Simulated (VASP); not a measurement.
# MgO in VASP: further runs

The runs below take MgO through single point, with PBE+D3(BJ).

Everything below comes from runs of VASP 6.6.1. Logs are shortened: lines on timing, memory, paths and dates and some standing lists are left out, and cuts for length are marked.

## (1) The cell of the first run

The cell holds a slab with vacuum, 4 atoms: a = 3.295 Å, b = 3.295 Å, c = 17.500 Å, α = 90.00°, β = 90.00°, γ = 120.00°.

## (2) Single point, PBE+D3(BJ) (layers slid over each other)

INCAR

```
SYSTEM = MgO
ALGO = Normal
DIPOL = 0.5 0.5 0.365
EDIFF = 1E-6
ENCUT = 520
GGA = PE
GGA_COMPAT = .FALSE.
IDIPOL = 3
ISIF = 2
ISMEAR = 0
IVDW = 12
LASPH = .TRUE.
LCHARG = .TRUE.
LDIPOL = .TRUE.
LELF = .TRUE.
LREAL = .FALSE.
LVACPOTAV = .TRUE.
LVHAR = .TRUE.
LWAVE = .FALSE.
NBANDS = 16
NELM = 120
NELMDL = -8
PREC = Accurate
SIGMA = 0.05
```

KPOINTS

```
k-points
0
G
  9 9 1
  0 0 0
```

POSCAR

```
MgO
1.0
    3.2945171183      0.0000000000      0.0000000000
   -1.6472585592      2.8531355176      0.0000000000
    0.0000000000      0.0000000000     17.5000000000
Mg O
2 2
Direct
    0.3333333333      0.6666666667      0.2571428571
    0.4444444444      0.5555555556      0.4725714286
    0.6666666667      0.3333333333      0.2571428571
    0.1111111111      0.8888888889      0.4725714286
```

Potentials or basis: VASP PAW PBE potentials, release 64 (Mg, O).

The run is started by

```sh
> cat potpaw_PBE.64/Mg/POTCAR potpaw_PBE.64/O/POTCAR > POTCAR
> mpirun -np 1 vasp_std > vasp.out
```

OUTCAR:

```text
SYSTEM = MgO
   EDIFF = 1E-6
   ENCUT = 520
   GGA = PE
   ISIF = 2
   ISMEAR = 0
   IVDW = 12
   LASPH = .TRUE.
   LREAL = .FALSE.
   NELM = 120
   NELMDL = -8
   PREC = Accurate
 IVDW          = 12

 ion  position               nearest neighbor table
   1  0.333  0.667  0.257-   3 1.90   3 1.90   3 1.90
   2  0.444  0.556  0.473-   4 1.90   4 1.90   4 1.90
   3  0.667  0.333  0.257-   1 1.90   1 1.90   1 1.90
   4  0.111  0.889  0.473-   2 1.90   2 1.90   2 1.90

  LATTYP: Found a hexagonal cell.
 ALAT       =     3.2945171183
 C/A-ratio  =     5.3118558416

  Lattice vectors:

 A1 = (   3.2945171183,   0.0000000000,   0.0000000000)
 A2 = (  -1.6472585592,   2.8531355176,   0.0000000000)
 A3 = (   0.0000000000,   0.0000000000,  17.5000000000)

Analysis of symmetry for initial positions (statically):
=====================================================================
 Subroutine PRICEL returns:
 Original cell was already a primitive cell.

 Routine SETGRP: Setting up the symmetry group for a
 hexagonal supercell.

 Subroutine GETGRP returns: Found  4 space group operations
 (whereof  2 operations were pure point group operations)
 out of a pool of 24 trial point group operations.

The static configuration has the point symmetry C_1h.
 The point group associated with its full space group is C_2h.

Analysis of symmetry for dynamics (positions and initial velocities):
=====================================================================
 Subroutine PRICEL returns:
 Original cell was already a primitive cell.

 Routine SETGRP: Setting up the symmetry group for a
 hexagonal supercell.

 Subroutine GETGRP returns: Found  4 space group operations
 (whereof  2 operations were pure point group operations)
 out of a pool of 24 trial point group operations.

The dynamic configuration has the point symmetry C_1h.
 The point group associated with its full space group is C_2h.

 Subroutine INISYM returns: Found  4 space group operations
 (whereof  2 operations are pure point group operations),
 and found     1 'primitive' translations

----------------------------------------------------------------------------------------

                                     Primitive cell

  volume of cell :     164.4948

  direct lattice vectors                    reciprocal lattice vectors
     3.294517118  0.000000000  0.000000000     0.303534620  0.175245794  0.000000000
    -1.647258559  2.853135518  0.000000000     0.000000000  0.350491589  0.000000000
     0.000000000  0.000000000 17.500000000     0.000000000  0.000000000  0.057142857

  length of vectors
     3.294517118  3.294517118 17.500000000     0.350491589  0.350491589  0.057142857

  position of ions in fractional coordinates (direct lattice)
     0.333333333  0.666666667  0.257142857
     0.444444444  0.555555556  0.472571429
     0.666666667  0.333333333  0.257142857
     0.111111111  0.888888889  0.472571429

  ion indices of the primitive-cell ions
   primitive index   ion index
                 1           1
                 2           2
                 3           3
                 4           4

----------------------------------------------------------------------------------------

 KPOINTS: k-points

Automatic generation of k-mesh.
 Grid dimensions read from file:
 generate k-points for:    9    9    1

 Generating k-lattice:

  Cartesian coordinates                     Fractional coordinates (reciprocal lattice)
     0.033726069  0.019471755  0.000000000     0.111111111 -0.000000000  0.000000000
     0.000000000  0.038943510  0.000000000     0.000000000  0.111111111  0.000000000
     0.000000000  0.000000000  0.057142857     0.000000000  0.000000000  1.000000000

  Length of vectors
     0.038943510  0.038943510  0.057142857

  Shift w.r.t. Gamma in fractional coordinates (k-lattice)
     0.000000000  0.000000000  0.000000000

 Subroutine IBZKPT returns following result:
 ===========================================

 Found     25 irreducible k-points:

 Following reciprocal coordinates:
            Coordinates               Weight
  0.000000  0.000000  0.000000      1.000000
  0.111111 -0.000000  0.000000      4.000000
 -0.111111  0.111111  0.000000      2.000000
  0.222222 -0.000000  0.000000      4.000000
 -0.222222  0.222222  0.000000      2.000000
  0.333333 -0.000000  0.000000      4.000000
[... 16 lines left out ...]
 -0.222222 -0.444444  0.000000      4.000000
  0.444444  0.333333  0.000000      4.000000
   k-points           NKPTS =     25   k-points in BZ     NKDIM =     25   number of bands    NBANDS=     16
   number of dos      NEDOS =    301   number of ions     NIONS =      4
   total plane-waves  NPLWV = 109760
   dimension x,y,z NGX =    28 NGY =   28 NGZ =  140
   dimension x,y,z NGXF=    56 NGYF=   56 NGZF=  280
   ions per type =               2   2
   NGX,Y,Z   is equivalent  to a cutoff of  14.13, 14.13, 13.30 a.u.
   NGXF,Y,Z  is equivalent  to a cutoff of  28.26, 28.26, 26.60 a.u.
 SYSTEM =  MgO
   PREC   = accura    normal or accurate (medium, high low for compatibility)
   ISTART =      0    job   : 0-new  1-cont  2-samecut
   ICHARG =      2    charge: 1-file 2-atom 10-const
   ISPIN  =      1    spin polarized calculation?
   LNONCOLLINEAR =      F non collinear calculations
   LSORBIT =      F    spin-orbit coupling
   LASPH  =      T    aspherical Exc in radial PAW
   ENCUT  =  520.0 eV  38.22 Ry    6.18 a.u.   6.13  6.13 32.54*2*pi/ulx,y,z
   NELM   =    120;   NELMIN=  2; NELMDL= -8     # of ELM steps
   EDIFF  = 0.1E-05   stopping-criterion for ELM
   LREAL  =      F    real-space projection
   EDIFFG = 0.1E-04   stopping-criterion for IOM
   NSW    =      0    number of steps for IOM
   IBRION =     -1    ionic relax: 0-MD 1-quasi-New 2-CG
   NFREE  =      0    steps in history (QN), initial steepest desc. (CG)
   ISIF   =      2    stress and relaxation
   ISYM   =      2    0-nonsym 1-usesym 2-fastsym
   POTIM  = 0.5000    time-step for ionic-motion
   TEBEG  =    0.0;   TEEND  =   0.0 temperature during run
   PSTRESS=    0.0 pullay stress
   NELECT =      16.0000    total number of electrons
   NUPDOWN=      -1.0000    fix difference up-down
   EMIN   =  10.00;   EMAX   =-10.00  energy-range for DOS
   EFERMI =   0.00;   METHOD = LEGACY
   ISMEAR =     0;   SIGMA  =   0.05  broadening in eV -4-tet -1-fermi 0-gaus
   EFERMI_NEDOS =   21; number of points for ismear=-14 and -15
   IALGO  =     38    algorithm
   IMIX   =      4    mixing-type and parameters
     AMIX     =   0.40;   BMIX     =  1.00
     AMIX_MAG =   1.60;   BMIX_MAG =  1.00
  volume/ion in A,a.u.               =      41.12       277.52
  Fermi-wavevector in a.u.,A,eV,Ry     =   0.752889  1.422753  7.712344  0.566841
  Thomas-Fermi vector in A             =   1.850203
   LORBIT       =      0    0 simple, 1 ext, 2 COOP (PROOUT), +10 PAW based schemes
   GGA     = PE    functional components
   LHFCALC =     F    Hartree Fock is set to
   AEXX    =    0.0000 exact exchange contribution
   IVDW    =    12    specifies the selected vdW correction
   LEPSILON=     F    determine dielectric tensor
   LRPA    =     F    only Hartree local field effects (RPA)
 non-spin polarized calculation
 Gauss-broadening in eV      SIGMA  =   0.05
  energy-cutoff  :      520.00
  volume of cell :      164.49
 maximum number of plane-waves:      4470
 NGX is ok and might be reduce to    28
   NGX = 13   NGY = 13   NGZ = 65

 dipolmoment           0.000000      0.000000     -0.000000 electrons x Angstroem

 number of electron      15.9999997 magnetization

 dipolmoment           0.000000      0.000000      0.000000 electrons x Angstroem

 Free energy of the ion-electron system (eV)
  ---------------------------------------------------
  ext. energy  EPLUGINS =         0.00000000
  ---------------------------------------------------
  free energy    TOTEN  =       -21.97048442 eV

  energy without entropy =      -21.97048442  energy(sigma->0) =      -21.97048442

 E-fermi :  -3.3329     XC(G=0):  -3.7960

 val. band max:       -3.6188171635   @ k =   0.4444   0.3333   0.0000
 cond. band min:      -0.6677721392   @ k =   0.0000   0.0000   0.0000
 fundamental gap:      2.9510450243
 Fermi energy:        -3.3329028921

 k-point     1 :       0.0000    0.0000    0.0000
  band No.  band energies     occupation
      1     -19.0321      2.00000
      2     -19.0011      2.00000
      3      -4.9720      2.00000
      4      -4.3156      2.00000
      5      -4.0008      2.00000
      6      -3.9995      2.00000
[... 8 lines left out ...]
     15       4.9266      0.00000
     16       7.6797      0.00000

 k-point     2 :       0.1111   -0.0000    0.0000
  band No.  band energies     occupation
      1     -18.9851      2.00000
      2     -18.9559      2.00000
      3      -4.8776      2.00000
      4      -4.3615      2.00000
      5      -4.3153      2.00000
      6      -4.1831      2.00000
[... 8 lines left out ...]
     15       5.1478      0.00000
     16       7.8652      0.00000

 k-point     3 :      -0.1111    0.1111    0.0000
  band No.  band energies     occupation
      1     -18.9852      2.00000
      2     -18.9557      2.00000
      3      -4.8778      2.00000
      4      -4.3500      2.00000
      5      -4.3336      2.00000
      6      -4.1858      2.00000
[... 8 lines left out ...]
     15       5.1514      0.00000
     16       7.8764      0.00000
[... 362 lines left out ...]
 k-point    23 :      -0.2222   -0.4444    0.0000
  band No.  band energies     occupation
      1     -18.5823      2.00000
      2     -18.5748      2.00000
      3      -5.6791      2.00000
      4      -5.6384      2.00000
      5      -4.8236      2.00000
      6      -4.7880      2.00000
[... 8 lines left out ...]
     15       6.4212      0.00000
     16       6.6629      0.00000

 k-point    24 :       0.4444    0.3333    0.0000
  band No.  band energies     occupation
      1     -18.5845      2.00000
      2     -18.5724      2.00000
      3      -5.7164      2.00000
      4      -5.6066      2.00000
      5      -4.8197      2.00000
      6      -4.7881      2.00000
[... 8 lines left out ...]
     15       6.5078      0.00000
     16       6.6546      0.00000

 [... further k-points ...]

------------------------ aborting loop because EDIFF is reached ----------------------------------------

 Edisp (eV)   -0.44878

 E8    (eV) :    -0.1822

  FORCE on cell =-STRESS in cart. coord.  units (eV):
  Direction    XX          YY          ZZ          XY          YZ          ZX
  --------------------------------------------------------------------------------------
  -------------------------------------------------------------------------------------
  Total      -0.23501    -0.13643    -0.31747     0.08537    -0.11290     0.19554
  in kB      -2.28896    -1.32882    -3.09215     0.83150    -1.09962     1.90461
  external pressure =       -2.24 kB  Pullay stress =        0.00 kB

 VOLUME and BASIS-vectors are now :
 -----------------------------------------------------------------------------
  energy-cutoff  :      520.00
  volume of cell :      164.49
      direct lattice vectors                 reciprocal lattice vectors
     3.294517118  0.000000000  0.000000000     0.303534620  0.175245794  0.000000000
    -1.647258559  2.853135518  0.000000000     0.000000000  0.350491589  0.000000000
     0.000000000  0.000000000 17.500000000     0.000000000  0.000000000  0.057142857

 POSITION                                       TOTAL-FORCE (eV/Angst)
 -----------------------------------------------------------------------------------
     -0.00000      1.90209      4.50000        -0.037950      0.021910      0.076854
      0.54909      1.58508      8.27000         0.037950     -0.021910     -0.076854
      1.64726      0.95105      4.50000        -0.013914      0.008033     -0.005795
     -1.09817      2.53612      8.27000         0.013914     -0.008033      0.005795
 -----------------------------------------------------------------------------------
    total drift:                                0.000025     -0.000014     -0.000032

  FREE ENERGIE OF THE ION-ELECTRON SYSTEM (eV)
  ---------------------------------------------------
  free  energy   TOTEN  =       -22.4192594890 eV

  energy  without entropy=      -22.4192594890  energy(sigma->0) =      -22.41925949

 vacuum level on the upper side and lower side of the slab         1.876         1.876
```

Run time: 2.4 min. Hardware: 1 thread of Intel Xeon 8481C, shared host; peak memory 0.34 GiB.

What came out:

| Quantity | Value |
| --- | --- |
| Free energy | -22.4193 eV |
| Largest force | 0.088 eV/Å |
| Band gap on the k mesh | 2.95 eV (least direct gap 3.31 eV) |
| Dispersion energy per atom | -0.112 eV |

Forces on the atoms (eV/Å):
```
Mg  -0.038  0.022  0.077
Mg   0.038 -0.022 -0.077
O   -0.014  0.008 -0.006
O    0.014 -0.008  0.006
```

Caveat: the cell differs from its parent crystal (layers slid over each other).

## (3) Single point, PBE+D3(BJ) (layers slid over each other)

INCAR

```
  PREC = Accurate
  ENCUT = 520
  EDIFF = 1E-6
  ISMEAR = 0
  SIGMA = 0.05
  LREAL = F
  LASPH = T
  NELM = 120
  ALGO = Normal
  ISIF = 2
  LWAVE = F
  LCHARG = F
  LDIPOL = T
  IDIPOL = 3
  DIPOL = 0.5 0.5 0.409
  GGA = PE
  IVDW = 12
  NBANDS = 16
  GGA_COMPAT = F
  NELMDL = -8
```

KPOINTS

```
regular mesh
0
Gamma
  9 9 1
```

POSCAR

```
MgO
1.0
    3.2945171183      0.0000000000      0.0000000000
   -1.6472585592      2.8531355176      0.0000000000
    0.0000000000      0.0000000000     17.5000000000
Mg O
2 2
Direct
    0.3333333333      0.6666666667      0.2571428571
    0.8888888889      0.1111111111      0.5600000000
    0.6666666667      0.3333333333      0.2571428571
    0.5555555556      0.4444444444      0.5600000000
```

Potentials or basis: VASP PAW PBE potentials, release 64 (Mg, O).

The run is started by

```sh
> cat potpaw_PBE.64/Mg/POTCAR potpaw_PBE.64/O/POTCAR > POTCAR
> mpirun -np 1 vasp_std > vasp.out
```

OUTCAR:

```text
PREC = Accurate
   ENCUT = 520
   EDIFF = 1E-6
   ISMEAR = 0
   LREAL = F
   LASPH = T
   NELM = 120
   ISIF = 2
   GGA = PE
   IVDW = 12
   NELMDL = -8
 IVDW          = 12

 ion  position               nearest neighbor table
   1  0.333  0.667  0.257-   3 1.90   3 1.90   3 1.90
   2  0.889  0.111  0.560-   4 1.90   4 1.90   4 1.90
   3  0.667  0.333  0.257-   1 1.90   1 1.90   1 1.90
   4  0.556  0.444  0.560-   2 1.90   2 1.90   2 1.90

  LATTYP: Found a hexagonal cell.
 ALAT       =     3.2945171183
 C/A-ratio  =     5.3118558416
[... 666 lines left out ...]
  --------------------------------------------------------------------------------------
  -------------------------------------------------------------------------------------
  Total      -0.12006    -0.11603    -0.23131     0.00348     0.00480    -0.00831
  in kB      -1.16935    -1.13017    -2.25293     0.03393     0.04674    -0.08096
  external pressure =       -1.52 kB  Pullay stress =        0.00 kB

 VOLUME and BASIS-vectors are now :
 -----------------------------------------------------------------------------
  energy-cutoff  :      520.00
  volume of cell :      164.49
      direct lattice vectors                 reciprocal lattice vectors
     3.294517118  0.000000000  0.000000000     0.303534620  0.175245794  0.000000000
    -1.647258559  2.853135518  0.000000000     0.000000000  0.350491589  0.000000000
     0.000000000  0.000000000 17.500000000     0.000000000  0.000000000  0.057142857

 POSITION                                       TOTAL-FORCE (eV/Angst)
 -----------------------------------------------------------------------------------
     -0.00000      1.90209      4.50000         0.000506     -0.000292      0.030598
      2.74543      0.31702      9.80000        -0.000506      0.000292     -0.030598
      1.64726      0.95105      4.50000         0.001386     -0.000800      0.002961
      1.09817      1.26806      9.80000        -0.001386      0.000800     -0.002961
 -----------------------------------------------------------------------------------
    total drift:                                0.000026     -0.000015      0.000075

  FREE ENERGIE OF THE ION-ELECTRON SYSTEM (eV)
  ---------------------------------------------------
  free  energy   TOTEN  =       -22.3298968939 eV

  energy  without entropy=      -22.3298968939  energy(sigma->0) =      -22.32989689

 vacuum level on the upper side and lower side of the slab         1.804         1.815
```

Run time: 2.6 min. Hardware: 1 thread of Intel Xeon (Emerald Rapids), shared host; peak memory 0.34 GiB.

Results:

* Free energy: -22.3299 eV
* Largest force: 0.031 eV/Å
* Band gap on the k mesh: 3.08 eV (least direct gap 3.42 eV)
* Dispersion energy per atom: -0.091 eV

Forces in eV/Å, atoms in the order of the input:
```
Mg   0.001  0.000  0.031
Mg  -0.001  0.000 -0.031
O    0.001 -0.001  0.003
O   -0.001  0.001 -0.003
```

Caveat: the cell differs from its parent crystal (layers slid over each other).
